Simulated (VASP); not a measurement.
# MnS (F-43m) in VASP: notebook

The runs below take MnS through single point, with PBEsol.

All numbers are computed with VASP 6.6.1; they aren't measurements. Logs are shortened: lines on timing, memory, paths and dates and some standing lists are left out, and cuts for length are marked.

**1. The cell of the first run**

Symmetry: F-43m, No. 216, cubic system. The conventional cell has a = 5.753 Å, b = 5.753 Å, c = 5.753 Å, α = 90.00°, β = 90.00°, γ = 90.00°. Mn (site symmetry -43m) has 4 S at 2.49 Å within 3.3 Å. S (site symmetry -43m) has 4 Mn at 2.49 Å within 3.3 Å.

**2. Single point, PBEsol, collinear spin, ferromagnetic start (23.80 Å³/atom)**

File INCAR:

```
SYSTEM = MnS
PREC = Accurate ; ENCUT = 520
EDIFF = 1E-6 ; ISMEAR = 0
SIGMA = 0.15 ; LREAL = .FALSE.
LASPH = .TRUE. ; NELM = 150
ALGO = Normal ; ISIF = 2
LWAVE = .FALSE. ; LCHARG = .FALSE.
ISPIN = 2 ; MAGMOM = 1.75 0
LORBIT = 11 ; NUPDOWN = 1.75
LMAXMIX = 4 ; GGA = PS
NBANDS = 20
```

File KPOINTS:

```
regular mesh
0
G
  16 16 16
  0 0 0
```

File POSCAR:

```
MnS
1.0
    0.0000000000      2.8762628353      2.8762628353
    2.8762628353      0.0000000000      2.8762628353
    2.8762628353      2.8762628353      0.0000000000
Mn S
1 1
Direct
    0.0000000000      0.0000000000      0.0000000000
    0.7500000000      0.7500000000      0.7500000000
```

Potentials or basis: VASP PAW PBE potentials, release 64 (Mn_pv, S).

Command:

```bash
cat potpaw_PBE.64/Mn_pv/POTCAR potpaw_PBE.64/S/POTCAR > POTCAR
mpirun -np 1 vasp_std > vasp.out
```

OUTCAR:

```text
SYSTEM = MnS
   PREC = Accurate
   ENCUT = 520
   EDIFF = 1E-6
   ISMEAR = 0
   LREAL = .FALSE.
   LASPH = .TRUE.
   NELM = 150
   ISIF = 2
   ISPIN = 2
   LORBIT = 11
   NUPDOWN = 1.75
   GGA = PS

 ion  position               nearest neighbor table
   1  0.000  0.000  0.000-   2 2.49   2 2.49   2 2.49   2 2.49
   2  0.750  0.750  0.750-   1 2.49   1 2.49   1 2.49   1 2.49

  LATTYP: Found a face centered cubic cell.
 ALAT       =     5.7525256706

  Lattice vectors:

 A1 = (   0.0000000000,   2.8762628353,   2.8762628353)
 A2 = (   2.8762628353,   0.0000000000,   2.8762628353)
 A3 = (   2.8762628353,   2.8762628353,   0.0000000000)

Analysis of symmetry for initial positions (statically):
=====================================================================
 Subroutine PRICEL returns:
 Original cell was already a primitive cell.

 Routine SETGRP: Setting up the symmetry group for a
 face centered cubic supercell.

 Subroutine GETGRP returns: Found 24 space group operations
 (whereof 24 operations were pure point group operations)
 out of a pool of 48 trial point group operations.

The static configuration has the point symmetry T_d .

Analysis of symmetry for dynamics (positions and initial velocities):
=====================================================================
 Subroutine PRICEL returns:
 Original cell was already a primitive cell.

 Routine SETGRP: Setting up the symmetry group for a
 face centered cubic supercell.

 Subroutine GETGRP returns: Found 24 space group operations
 (whereof 24 operations were pure point group operations)
 out of a pool of 48 trial point group operations.

The dynamic configuration has the point symmetry T_d .

Analysis of structural, dynamic, and magnetic symmetry:
=====================================================================
 Subroutine PRICEL returns:
 Original cell was already a primitive cell.

 Routine SETGRP: Setting up the symmetry group for a
 face centered cubic supercell.

 Subroutine GETGRP returns: Found 24 space group operations
 (whereof 24 operations were pure point group operations)
 out of a pool of 48 trial point group operations.

The overall configuration has the point symmetry T_d .

 Subroutine INISYM returns: Found 24 space group operations
 (whereof 24 operations are pure point group operations),
 and found     1 'primitive' translations

----------------------------------------------------------------------------------------

                                     Primitive cell

  volume of cell :      47.5900

  direct lattice vectors                    reciprocal lattice vectors
     0.000000000  2.876262835  2.876262835    -0.173836686  0.173836686  0.173836686
     2.876262835  0.000000000  2.876262835     0.173836686 -0.173836686  0.173836686
     2.876262835  2.876262835  0.000000000     0.173836686  0.173836686 -0.173836686

  length of vectors
     4.067649911  4.067649911  4.067649911     0.301093973  0.301093973  0.301093973

  position of ions in fractional coordinates (direct lattice)
     0.000000000  0.000000000  0.000000000
     0.750000000  0.750000000  0.750000000

  ion indices of the primitive-cell ions
   primitive index   ion index
                 1           1
                 2           2

----------------------------------------------------------------------------------------

 KPOINTS: regular mesh

Automatic generation of k-mesh.
 Grid dimensions read from file:
 generate k-points for:   16   16   16

 Generating k-lattice:

  Cartesian coordinates                     Fractional coordinates (reciprocal lattice)
    -0.010864793  0.010864793  0.010864793     0.062500000  0.000000000  0.000000000
     0.010864793 -0.010864793  0.010864793     0.000000000  0.062500000  0.000000000
     0.010864793  0.010864793 -0.010864793     0.000000000  0.000000000  0.062500000

  Length of vectors
     0.018818373  0.018818373  0.018818373

  Shift w.r.t. Gamma in fractional coordinates (k-lattice)
     0.000000000  0.000000000  0.000000000

 Subroutine IBZKPT returns following result:
 ===========================================

 Found    145 irreducible k-points:

 Following reciprocal coordinates:
            Coordinates               Weight
  0.000000  0.000000  0.000000      1.000000
  0.062500  0.000000  0.000000      8.000000
  0.125000  0.000000  0.000000      8.000000
  0.187500  0.000000  0.000000      8.000000
  0.250000  0.000000  0.000000      8.000000
  0.312500  0.000000  0.000000      8.000000
[... 16 lines left out ...]
 -0.125000  0.062500  0.000000     24.000000
 -0.062500  0.062500  0.000000     12.000000
 [... further k-points ...]
   k-points           NKPTS =    145   k-points in BZ     NKDIM =    145   number of bands    NBANDS=     20
   number of dos      NEDOS =    301   number of ions     NIONS =      2
   total plane-waves  NPLWV =  27000
   dimension x,y,z NGX =    30 NGY =   30 NGZ =   30
   dimension x,y,z NGXF=    60 NGYF=   60 NGZF=   60
   ions per type =               1   1
   NGX,Y,Z   is equivalent  to a cutoff of  12.26, 12.26, 12.26 a.u.
   NGXF,Y,Z  is equivalent  to a cutoff of  24.52, 24.52, 24.52 a.u.
 SYSTEM =  MnS
   PREC   = accura    normal or accurate (medium, high low for compatibility)
   ISTART =      0    job   : 0-new  1-cont  2-samecut
   ICHARG =      2    charge: 1-file 2-atom 10-const
   ISPIN  =      2    spin polarized calculation?
   LNONCOLLINEAR =      F non collinear calculations
   LSORBIT =      F    spin-orbit coupling
   LASPH  =      T    aspherical Exc in radial PAW
   ENCUT  =  520.0 eV  38.22 Ry    6.18 a.u.   7.56  7.56  7.56*2*pi/ulx,y,z
   NELM   =    150;   NELMIN=  2; NELMDL= -5     # of ELM steps
   EDIFF  = 0.1E-05   stopping-criterion for ELM
   LREAL  =      F    real-space projection
   EDIFFG = 0.1E-04   stopping-criterion for IOM
   NSW    =      0    number of steps for IOM
   IBRION =     -1    ionic relax: 0-MD 1-quasi-New 2-CG
   NFREE  =      0    steps in history (QN), initial steepest desc. (CG)
   ISIF   =      2    stress and relaxation
   ISYM   =      2    0-nonsym 1-usesym 2-fastsym
   POTIM  = 0.5000    time-step for ionic-motion
   TEBEG  =    0.0;   TEEND  =   0.0 temperature during run
   PSTRESS=    0.0 pullay stress
   NELECT =      19.0000    total number of electrons
   NUPDOWN=       1.7500    fix difference up-down
   EMIN   =  10.00;   EMAX   =-10.00  energy-range for DOS
   EFERMI =   0.00;   METHOD = LEGACY
   ISMEAR =     0;   SIGMA  =   0.15  broadening in eV -4-tet -1-fermi 0-gaus
   EFERMI_NEDOS =   21; number of points for ismear=-14 and -15
   IALGO  =     38    algorithm
   IMIX   =      4    mixing-type and parameters
     AMIX     =   0.40;   BMIX     =  1.00
     AMIX_MAG =   1.60;   BMIX_MAG =  1.00
  volume/ion in A,a.u.               =      23.80       160.58
  Fermi-wavevector in a.u.,A,eV,Ry     =   1.205464  2.277996 19.771206  1.453143
  Thomas-Fermi vector in A             =   2.341159
   LORBIT       =     11    0 simple, 1 ext, 2 COOP (PROOUT), +10 PAW based schemes
   GGA     = PS    functional components
   LHFCALC =     F    Hartree Fock is set to
   AEXX    =    0.0000 exact exchange contribution
   IVDW    =     0    specifies the selected vdW correction
   LEPSILON=     F    determine dielectric tensor
   LRPA    =     F    only Hartree local field effects (RPA)
 spin polarized calculation
 Gauss-broadening in eV      SIGMA  =   0.15
  energy-cutoff  :      520.00
  volume of cell :       47.59
 maximum number of plane-waves:      1303
   NGX = 15   NGY = 15   NGZ = 15

 number of electron      19.0000015 magnetization       1.7500001

 Free energy of the ion-electron system (eV)
  ---------------------------------------------------
  ext. energy  EPLUGINS =         0.00000000
  ---------------------------------------------------
  free energy    TOTEN  =       -13.05910858 eV

  energy without entropy =      -12.99656071  energy(sigma->0) =      -13.02783464

 E-fermi :   3.6238     XC(G=0):  -9.2659

 val. band max:        3.6214334334   @ k =  -0.4375   0.1875   0.0000
 cond. band min:       2.8028191321   @ k =  -0.4375   0.3750   0.0625
 fundamental gap:     -0.8186143014
 Fermi energy:         2.7998949569

 spin component 1

 k-point     1 :       0.0000    0.0000    0.0000
  band No.  band energies     occupation
      1     -45.4853      1.00000
      2     -45.4853      1.00000
      3     -45.4853      1.00000
      4     -10.1138      1.00000
      5      -0.4373      1.00000
      6      -0.4373      1.00000
[... 12 lines left out ...]
     19      15.2519      0.00000
     20      16.1666      0.00000
[... 507 lines left out ...]
 k-point    24 :      -0.0625    0.0625    0.0000
  band No.  band energies     occupation
      1     -45.4856      1.00000
      2     -45.4854      1.00000
      3     -45.4854      1.00000
      4     -10.0652      1.00000
      5      -0.5832      1.00000
      6      -0.4259      1.00000
[... 12 lines left out ...]
     19      15.5381      0.00000
     20      16.1565      0.00000

 [... further k-points ...]

 spin component 2

 k-point     1 :       0.0000    0.0000    0.0000
  band No.  band energies     occupation
      1     -43.5704      1.00000
      2     -43.5704      1.00000
      3     -43.5704      1.00000
      4     -10.2255      1.00000
      5      -0.0693      1.00000
      6      -0.0693      1.00000
[... 12 lines left out ...]
     19      15.4830      0.00000
     20      16.2847      0.00000
[... 507 lines left out ...]
 k-point    24 :      -0.0625    0.0625    0.0000
  band No.  band energies     occupation
      1     -43.5707      1.00000
      2     -43.5705      1.00000
      3     -43.5705      1.00000
      4     -10.1786      1.00000
      5      -0.2656      1.00000
      6      -0.0739      1.00000
[... 12 lines left out ...]
     19      15.6471      0.00000
     20      16.3657      0.00000

 [... further k-points ...]

------------------------ aborting loop because EDIFF is reached ----------------------------------------

  FORCE on cell =-STRESS in cart. coord.  units (eV):
  Direction    XX          YY          ZZ          XY          YZ          ZX
  --------------------------------------------------------------------------------------
  -------------------------------------------------------------------------------------
  Total       -6.2801530     -6.2801530     -6.2801530      0.0000000      0.0000000      0.0000000
  in kB     -211.4292647   -211.4292647   -211.4292647      0.0000000      0.0000000      0.0000000
  external PRESSURE =    -211.4292647 kB  Pullay stress =       0.0000000 kB

 VOLUME and BASIS-vectors are now :
 -----------------------------------------------------------------------------
  energy-cutoff  :      520.00
  volume of cell :       47.59
      direct lattice vectors                 reciprocal lattice vectors
     0.000000000  2.876262835  2.876262835    -0.173836686  0.173836686  0.173836686
     2.876262835  0.000000000  2.876262835     0.173836686 -0.173836686  0.173836686
     2.876262835  2.876262835  0.000000000     0.173836686  0.173836686 -0.173836686

 POSITION                                       TOTAL-FORCE (eV/Angst)
 -----------------------------------------------------------------------------------
      0.00000      0.00000      0.00000        -0.000000      0.000000      0.000000
      4.31439      4.31439      4.31439         0.000000     -0.000000     -0.000000
 -----------------------------------------------------------------------------------
    total drift:                                0.000001      0.000001      0.000001

  FREE ENERGIE OF THE ION-ELECTRON SYSTEM (eV)
  ---------------------------------------------------
  free  energy   TOTEN  =       -13.0591085832 eV

  energy  without entropy=      -12.9965607061  energy(sigma->0) =      -13.02783464

 total charge

# of ion       s       p       d       tot
------------------------------------------
    1        0.225   6.138   5.045  11.408
    2        1.319   2.261   0.000   3.580
--------------------------------------------------
tot          1.544   8.399   5.045  14.988

 magnetization (x)

# of ion       s       p       d       tot
------------------------------------------
    1        0.018   0.007   1.822   1.847
    2       -0.000  -0.115   0.000  -0.115
--------------------------------------------------
tot          0.018  -0.108   1.822   1.732
```

It took 1.8 min on 1 thread of Intel Xeon 6975P-C (Granite Rapids), shared host; peak memory 0.33 GiB.

What came out:

- Free energy: -13.0591 eV
- Pressure: -21.1 GPa
- Net moment: 1.75 μB per cell
- Site moments: Mn +1.85; S -0.12 μB
- Valence electrons inside the program's atomic spheres: Mn 11.41; S 3.58

Caveat: the cell stands under tension; the PAW data sets were made with another functional, which shifts forces and pressure a little; the total moment is fixed, so each spin has its own Fermi level and the state may be an excited one; a cell with one magnetic atom can't hold antiferromagnetic order, which such compounds often take.

**3. Single point, PBEsol, collinear spin, ferromagnetic start (23.80 Å³/atom)**

File INCAR:

```
SYSTEM = MnS
PREC     = Accurate       ! precision mode
ENCUT    = 520            ! plane-wave cutoff, eV
EDIFF    = 1E-6           ! SCF threshold, eV
ISMEAR   = 0              ! smearing method
SIGMA    = 0.15           ! smearing width, eV
LREAL    = .False.        ! projectors in reciprocal space
LASPH    = .True.         ! aspherical terms in the spheres
NELM     = 150            ! most SCF steps
ALGO     = Normal         ! electronic algorithm
ISIF     = 2              ! what is computed and relaxed
LWAVE    = .False.        ! write WAVECAR
LCHARG   = .True.         ! write CHGCAR
ISPIN    = 2              ! spin polarisation
MAGMOM   = 3.5 0          ! initial moments
LORBIT   = 11             ! projections on sites
NUPDOWN  = 3.5            ! fixed moment
LMAXMIX  = 4              ! l up to which the mixer works
GGA      = PS             ! functional
LELF     = .True.         ! ELF
LVHAR    = .True.       
NBANDS   = 20             ! bands
```

File KPOINTS:

```
regular mesh
0
Gamma
  16 16 16
  0 0 0
```

POSCAR is that of step 2.

Potentials or basis: VASP PAW PBE potentials, release 64 (Mn_pv, S).

Command:

```bash
cat potpaw_PBE.64/Mn_pv/POTCAR potpaw_PBE.64/S/POTCAR > POTCAR
mpirun -np 1 vasp_std > vasp.out
```

Wall time 1.8 min (1 thread of Intel Xeon 6975P-C (Granite Rapids), shared host); peak memory 0.33 GiB.

It converged, with:

- Free energy: -14.0069 eV
- Pressure: -14.5 GPa
- Net moment: 3.50 μB per cell
- Site moments: Mn +3.42; S -0.10 μB
- Valence electrons inside the program's atomic spheres: Mn 11.36; S 3.62

Caveat: the cell stands under tension; the PAW data sets were made with another functional, which shifts forces and pressure a little; the total moment is fixed, so each spin has its own Fermi level and the state may be an excited one; a cell with one magnetic atom can't hold antiferromagnetic order, which such compounds often take.
